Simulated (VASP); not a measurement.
# Al4C in VASP: notebook

Al4C is run at these levels: PBE; tasks: single point.

All numbers are computed with VASP 6.6.1; they aren't measurements. Logs are shortened: lines on timing, memory, paths and dates and some standing lists are left out, and cuts for length are marked.

### 1 The cell of the first run

The cell holds a slab with vacuum, 5 atoms: a = 2.857 Å, b = 4.040 Å, c = 19.743 Å, α = 90.00°, β = 90.00°, γ = 90.00°.

### 2 Single point, PBE

File INCAR:

```
PREC = Accurate ; ENCUT = 520
EDIFF = 1E-6 ; ISMEAR = 0
SIGMA = 0.1 ; LREAL = False
LASPH = True ; NELM = 120
ALGO = Normal ; ISIF = 2
LWAVE = False ; LCHARG = False
LDIPOL = True ; IDIPOL = 3
DIPOL = 0.5 0.5 0.338 ; GGA = PE
NBANDS = 16 ; GGA_COMPAT = False
NELMDL = -8
```

File KPOINTS:

```
Automatic mesh
0
Gamma
  9 7 1
```

File POSCAR:

```
Al4C
1.0
    2.8567582919      0.0000000000      0.0000000000
    0.0000000000      4.0400663209      0.0000000000
    0.0000000000      0.0000000000     19.7432786534
Al C
4 1
Direct
    0.5000000000      0.5000000000      0.2026005949
    0.0000000000      0.0000000000      0.2749482111
    0.5000000000      0.5000000000      0.3495466412
    0.0000000000      0.0000000000      0.4175232897
    0.3333333333      0.5000000000      0.4438689282
```

Potentials or basis: VASP PAW PBE potentials, release 64 (Al, C).

On the command line:

```sh
$ cat potpaw_PBE.64/Al/POTCAR potpaw_PBE.64/C/POTCAR > POTCAR
$ mpirun -np 1 vasp_std > vasp.out
```

OUTCAR:

```text
PREC = Accurate
   ENCUT = 520
   EDIFF = 1E-6
   ISMEAR = 0
   LREAL = False
   LASPH = True
   NELM = 120
   ISIF = 2
   GGA = PE
   NELMDL = -8

 ion  position               nearest neighbor table
   1  0.500  0.500  0.203-   2 2.86   2 2.86   2 2.86   2 2.86   3 2.90
   2  0.000  0.000  0.275-   4 2.81   1 2.86   1 2.86   1 2.86   1 2.86   3 2.88   3 2.88   3 2.88
                             3 2.88
   3  0.500  0.500  0.350-   5 1.92   4 2.81   4 2.81   4 2.81   4 2.81   2 2.88   2 2.88   2 2.88
                             2 2.88   1 2.90
   4  0.000  0.000  0.418-   5 2.29   5 2.29   3 2.81   3 2.81   3 2.81   3 2.81   2 2.81
   5  0.333  0.500  0.444-   3 1.92   4 2.29   4 2.29

  LATTYP: Found a simple orthorhombic cell.
 ALAT       =     2.8567582919
 B/A-ratio  =     1.4142135624
 C/A-ratio  =     6.9110777448

  Lattice vectors:

 A1 = (   2.8567582919,   0.0000000000,   0.0000000000)
 A2 = (   0.0000000000,   4.0400663209,   0.0000000000)
 A3 = (   0.0000000000,   0.0000000000,  19.7432786534)

Analysis of symmetry for initial positions (statically):
=====================================================================
 Subroutine PRICEL returns:
 Original cell was already a primitive cell.

 Routine SETGRP: Setting up the symmetry group for a
 simple orthorhombic supercell.

 Subroutine GETGRP returns: Found  2 space group operations
 (whereof  2 operations were pure point group operations)
 out of a pool of  8 trial point group operations.

The static configuration has the point symmetry C_1h.

Analysis of symmetry for dynamics (positions and initial velocities):
=====================================================================
 Subroutine PRICEL returns:
 Original cell was already a primitive cell.

 Routine SETGRP: Setting up the symmetry group for a
 simple orthorhombic supercell.

 Subroutine GETGRP returns: Found  2 space group operations
 (whereof  2 operations were pure point group operations)
 out of a pool of  8 trial point group operations.

The dynamic configuration has the point symmetry C_1h.

 Subroutine INISYM returns: Found  2 space group operations
 (whereof  2 operations are pure point group operations),
 and found     1 'primitive' translations

----------------------------------------------------------------------------------------

                                     Primitive cell

  volume of cell :     227.8669

  direct lattice vectors                    reciprocal lattice vectors
     2.856758292  0.000000000  0.000000000     0.350047116  0.000000000  0.000000000
     0.000000000  4.040066321  0.000000000     0.000000000  0.247520689  0.000000000
     0.000000000  0.000000000 19.743278653     0.000000000  0.000000000  0.050650149

  length of vectors
     2.856758292  4.040066321 19.743278653     0.350047116  0.247520689  0.050650149

  position of ions in fractional coordinates (direct lattice)
     0.500000000  0.500000000  0.202600595
     0.000000000  0.000000000  0.274948211
     0.500000000  0.500000000  0.349546641
     0.000000000  0.000000000  0.417523290
     0.333333333  0.500000000  0.443868928

  ion indices of the primitive-cell ions
   primitive index   ion index
                 1           1
                 2           2
                 3           3
                 4           4
                 5           5

----------------------------------------------------------------------------------------

 KPOINTS: Automatic mesh

Automatic generation of k-mesh.
 Grid dimensions read from file:
 generate k-points for:    9    7    1

 Generating k-lattice:

  Cartesian coordinates                     Fractional coordinates (reciprocal lattice)
     0.038894124  0.000000000  0.000000000     0.111111111  0.000000000  0.000000000
     0.000000000  0.035360098  0.000000000     0.000000000  0.142857143  0.000000000
     0.000000000  0.000000000  0.050650149     0.000000000  0.000000000  1.000000000

  Length of vectors
     0.038894124  0.035360098  0.050650149

  Shift w.r.t. Gamma in fractional coordinates (k-lattice)
     0.000000000  0.000000000  0.000000000

 Subroutine IBZKPT returns following result:
 ===========================================

 Found     20 irreducible k-points:

 Following reciprocal coordinates:
            Coordinates               Weight
  0.000000  0.000000  0.000000      1.000000
  0.111111  0.000000  0.000000      2.000000
  0.222222  0.000000  0.000000      2.000000
  0.333333  0.000000  0.000000      2.000000
  0.444444  0.000000  0.000000      2.000000
  0.000000  0.142857  0.000000      2.000000
[... 12 lines left out ...]
  0.333333  0.428571  0.000000      4.000000
  0.444444  0.428571  0.000000      4.000000
   k-points           NKPTS =     20   k-points in BZ     NKDIM =     20   number of bands    NBANDS=     16
   number of dos      NEDOS =    301   number of ions     NIONS =      5
   total plane-waves  NPLWV = 108000
   dimension x,y,z NGX =    24 NGY =   30 NGZ =  150
   dimension x,y,z NGXF=    48 NGYF=   60 NGZF=  300
   ions per type =               4   1
   NGX,Y,Z   is equivalent  to a cutoff of  13.97, 12.34, 12.63 a.u.
   NGXF,Y,Z  is equivalent  to a cutoff of  27.93, 24.69, 25.26 a.u.
 SYSTEM =  unknown system
   PREC   = accura    normal or accurate (medium, high low for compatibility)
   ISTART =      0    job   : 0-new  1-cont  2-samecut
   ICHARG =      2    charge: 1-file 2-atom 10-const
   ISPIN  =      1    spin polarized calculation?
   LNONCOLLINEAR =      F non collinear calculations
   LSORBIT =      F    spin-orbit coupling
   LASPH  =      T    aspherical Exc in radial PAW
   ENCUT  =  520.0 eV  38.22 Ry    6.18 a.u.   5.31  7.51 36.71*2*pi/ulx,y,z
   NELM   =    120;   NELMIN=  2; NELMDL= -8     # of ELM steps
   EDIFF  = 0.1E-05   stopping-criterion for ELM
   LREAL  =      F    real-space projection
   EDIFFG = 0.1E-04   stopping-criterion for IOM
   NSW    =      0    number of steps for IOM
   IBRION =     -1    ionic relax: 0-MD 1-quasi-New 2-CG
   NFREE  =      0    steps in history (QN), initial steepest desc. (CG)
   ISIF   =      2    stress and relaxation
   ISYM   =      2    0-nonsym 1-usesym 2-fastsym
   POTIM  = 0.5000    time-step for ionic-motion
   TEBEG  =    0.0;   TEEND  =   0.0 temperature during run
   PSTRESS=    0.0 pullay stress
   NELECT =      16.0000    total number of electrons
   NUPDOWN=      -1.0000    fix difference up-down
   EMIN   =  10.00;   EMAX   =-10.00  energy-range for DOS
   EFERMI =   0.00;   METHOD = LEGACY
   ISMEAR =     0;   SIGMA  =   0.10  broadening in eV -4-tet -1-fermi 0-gaus
   EFERMI_NEDOS =   21; number of points for ismear=-14 and -15
   IALGO  =     38    algorithm
   IMIX   =      4    mixing-type and parameters
     AMIX     =   0.40;   BMIX     =  1.00
     AMIX_MAG =   1.60;   BMIX_MAG =  1.00
  volume/ion in A,a.u.               =      45.57       307.54
  Fermi-wavevector in a.u.,A,eV,Ry     =   0.675390  1.276301  6.206314  0.456151
  Thomas-Fermi vector in A             =   1.752391
   LORBIT       =      0    0 simple, 1 ext, 2 COOP (PROOUT), +10 PAW based schemes
   GGA     = PE    functional components
   LHFCALC =     F    Hartree Fock is set to
   AEXX    =    0.0000 exact exchange contribution
   IVDW    =     0    specifies the selected vdW correction
   LEPSILON=     F    determine dielectric tensor
   LRPA    =     F    only Hartree local field effects (RPA)
 non-spin polarized calculation
 Gauss-broadening in eV      SIGMA  =   0.10
  energy-cutoff  :      520.00
  volume of cell :      227.87
 maximum number of plane-waves:      6163
 NGX is ok and might be reduce to    24
   NGX = 11   NGY = 15   NGZ = 73

 number of electron      16.0000000 magnetization

 dipolmoment           0.000000      0.000000      0.100036 electrons x Angstroem

 Free energy of the ion-electron system (eV)
  ---------------------------------------------------
  ext. energy  EPLUGINS =         0.00000000
  ---------------------------------------------------
  free energy    TOTEN  =       -20.06414040 eV

  energy without entropy =      -20.05119455  energy(sigma->0) =      -20.05766748

 E-fermi :  -0.6377     XC(G=0):  -4.2492

 val. band max:       -0.6631718459   @ k =   0.4444   0.4286   0.0000
 cond. band min:      -0.5728554996   @ k =   0.4444   0.1429   0.0000
 fundamental gap:      0.0903163464
 Fermi energy:        -0.6377298593

 k-point     1 :       0.0000    0.0000    0.0000
  band No.  band energies     occupation
      1     -12.9010      2.00000
      2     -10.0887      2.00000
      3      -6.9271      2.00000
      4      -4.3699      2.00000
      5      -3.5391      2.00000
      6      -3.1266      2.00000
[... 8 lines left out ...]
     15       4.3468      0.00000
     16       5.3167      0.00000

 k-point     2 :       0.1111    0.0000    0.0000
  band No.  band energies     occupation
      1     -12.7206      2.00000
      2      -9.8793      2.00000
      3      -6.7309      2.00000
      4      -4.2028      2.00000
      5      -3.3590      2.00000
      6      -2.9857      2.00000
[... 8 lines left out ...]
     15       4.2382      0.00000
     16       4.5579      0.00000

 k-point     3 :       0.2222    0.0000    0.0000
  band No.  band energies     occupation
      1     -12.1980      2.00000
      2      -9.2579      2.00000
      3      -6.1673      2.00000
      4      -3.7227      2.00000
      5      -3.0598      2.00000
      6      -2.8239      2.00000
[... 8 lines left out ...]
     15       4.2487      0.00000
     16       4.6793      0.00000

 k-point     4 :       0.3333    0.0000    0.0000
  band No.  band energies     occupation
      1     -11.4146      2.00000
      2      -8.2603      2.00000
      3      -5.5393      2.00000
      4      -4.2605      2.00000
      5      -3.0211      2.00000
      6      -2.4981      2.00000
[... 8 lines left out ...]
     15       4.2007      0.00000
     16       4.5376      0.00000

 k-point     5 :       0.4444    0.0000    0.0000
  band No.  band energies     occupation
      1     -10.6597      2.00000
      2      -7.1685      2.00000
      3      -6.0480      2.00000
      4      -4.5479      2.00000
      5      -3.4444      2.00000
      6      -2.3875      2.00000
[... 8 lines left out ...]
     15       3.4655      0.00000
     16       3.5858      0.00000

 k-point     6 :       0.0000    0.1429    0.0000
  band No.  band energies     occupation
      1     -12.7742      2.00000
      2      -9.9320      2.00000
      3      -6.9121      2.00000
      4      -5.5615      2.00000
      5      -3.7502      2.00000
      6      -3.1538      2.00000
[... 8 lines left out ...]
     15       4.4675      0.00000
     16       4.8741      0.00000
[... 191 lines left out ...]
 k-point    17 :       0.1111    0.4286    0.0000
  band No.  band energies     occupation
      1     -11.9098      2.00000
      2      -8.9024      2.00000
      3      -7.9511      2.00000
      4      -6.4968      2.00000
      5      -5.1839      2.00000
      6      -3.2874      2.00000
[... 8 lines left out ...]
     15       5.2749      0.00000
     16       5.8341      0.00000

 k-point    18 :       0.2222    0.4286    0.0000
  band No.  band energies     occupation
      1     -11.4478      2.00000
      2      -8.2734      2.00000
      3      -7.3182      2.00000
      4      -5.8809      2.00000
      5      -4.6170      2.00000
      6      -2.7347      2.00000
[... 8 lines left out ...]
     15       4.8253      0.00000
     16       5.0781      0.00000

 k-point    19 :       0.3333    0.4286    0.0000
  band No.  band energies     occupation
      1     -10.7765      2.00000
      2      -7.2494      2.00000
      3      -6.2942      2.00000
      4      -4.9184      2.00000
      5      -4.1090      2.00000
      6      -3.2103      2.00000
[... 8 lines left out ...]
     15       3.9301      0.00000
     16       5.2675      0.00000

 k-point    20 :       0.4444    0.4286    0.0000
  band No.  band energies     occupation
      1     -10.1734      2.00000
      2      -5.9708      2.00000
      3      -5.3499      2.00000
      4      -4.6212      2.00000
      5      -3.9247      2.00000
      6      -3.2791      2.00000
[... 8 lines left out ...]
     15       3.9988      0.00000
     16       4.5385      0.00000

------------------------ aborting loop because EDIFF is reached ----------------------------------------

 vacuum level on the upper side and lower side of the slab       (xc-potential included)         0.750        -0.777

  FORCE on cell =-STRESS in cart. coord.  units (eV):
  Direction    XX          YY          ZZ          XY          YZ          ZX
  --------------------------------------------------------------------------------------
  -------------------------------------------------------------------------------------
  Total       -1.6635933     -6.4365087      1.0844288      0.0000000      0.0000000     -0.8312271
  in kB      -11.6970537    -45.2563657      7.6248333      0.0000000      0.0000000     -5.8445218
  external PRESSURE =     -16.4428620 kB  Pullay stress =       0.0000000 kB

 VOLUME and BASIS-vectors are now :
 -----------------------------------------------------------------------------
  energy-cutoff  :      520.00
  volume of cell :      227.87
      direct lattice vectors                 reciprocal lattice vectors
     2.856758292  0.000000000  0.000000000     0.350047116  0.000000000  0.000000000
     0.000000000  4.040066321  0.000000000     0.000000000  0.247520689  0.000000000
     0.000000000  0.000000000 19.743278653     0.000000000  0.000000000  0.050650149

 POSITION                                       TOTAL-FORCE (eV/Angst)
 -----------------------------------------------------------------------------------
      1.42838      2.02003      4.00000         0.095465      0.000000      0.316052
      0.00000      0.00000      5.42838        -0.194242      0.000000     -0.085479
      1.42838      2.02003      6.90120         0.381521      0.000000     -1.620990
      0.00000      0.00000      8.24328         0.602876      0.000000      1.365245
      0.95225      2.02003      8.76343        -0.885620      0.000000      0.025172
 -----------------------------------------------------------------------------------
    total drift:                                0.000003     -0.000000      0.000025

  FREE ENERGIE OF THE ION-ELECTRON SYSTEM (eV)
  ---------------------------------------------------
  free  energy   TOTEN  =       -20.0641404024 eV

  energy  without entropy=      -20.0511945511  energy(sigma->0) =      -20.05766748

 vacuum level on the upper side and lower side of the slab         4.797         3.210
```

Wall time 3.8 min (1 thread of Intel Xeon 8259CL, shared host); peak memory 0.34 GiB.

Results:

| Property | Result |
| --- | --- |
| Free energy | -20.0641 eV |
| Largest force | 1.665 eV/Å |
| Band gap on the k mesh | zero (bands 8 and 9 overlap by 1.44 eV) |

Forces on the atoms (eV/Å):
```
Al   0.095  0.000  0.316
Al  -0.194  0.000 -0.085
Al   0.382  0.000 -1.621
Al   0.603  0.000  1.365
C   -0.886  0.000  0.025
```

### 3 Single point, PBE

File INCAR:

```
  ALGO = Normal
  DIPOL = 0.5 0.5 0.338
  EDIFF = 1E-6
  ENCUT = 520
  GGA = PE
  GGA_COMPAT = False
  IDIPOL = 3
  ISIF = 2
  ISMEAR = 0
  LASPH = True
  LCHARG = True
  LDIPOL = True
  LELF = True
  LREAL = False
  LVACPOTAV = True
  LVHAR = True
  LWAVE = False
  NBANDS = 16
  NELM = 120
  NELMDL = -8
  PREC = Accurate
  SIGMA = 0.1
```

File KPOINTS:

```
k-points
0
Gamma
  9 7 1
```

POSCAR: that of step 2 with these lines changed.

```diff
@@ -12,2 +12,2 @@
     0.0000000000      0.0000000000      0.4175232897
-    0.3333333333      0.5000000000      0.4438689282
+    0.5000000000      0.4000000000      0.4446994164
```

Potentials or basis: VASP PAW PBE potentials, release 64 (Al, C).

On the command line:

```sh
$ cat potpaw_PBE.64/Al/POTCAR potpaw_PBE.64/C/POTCAR > POTCAR
$ mpirun -np 1 vasp_std > vasp.out
```

Wall time 3.8 min (1 thread of Intel Xeon 8259CL, shared host); peak memory 0.35 GiB.

Results (log left out):

- Free energy: -20.1145 eV
- Largest force: 1.685 eV/Å
- Band gap on the k mesh: zero (bands 8 and 9 overlap by 1.28 eV)

Forces in eV/Å, atoms in the order of the input:
```
Al   0.000 -0.008  0.380
Al   0.000 -0.256 -0.114
Al   0.000  0.482 -1.615
Al   0.000  0.849  1.336
C    0.000 -1.067  0.013
```

Levels at points of the mesh, in eV from the Fermi level:
```
           k point  band 6  band 7  band 8  band 9  band 10  band 11
(0.00, 0.00, 0.00)   -2.65   -1.15   -0.15    0.39     1.33     2.03
```
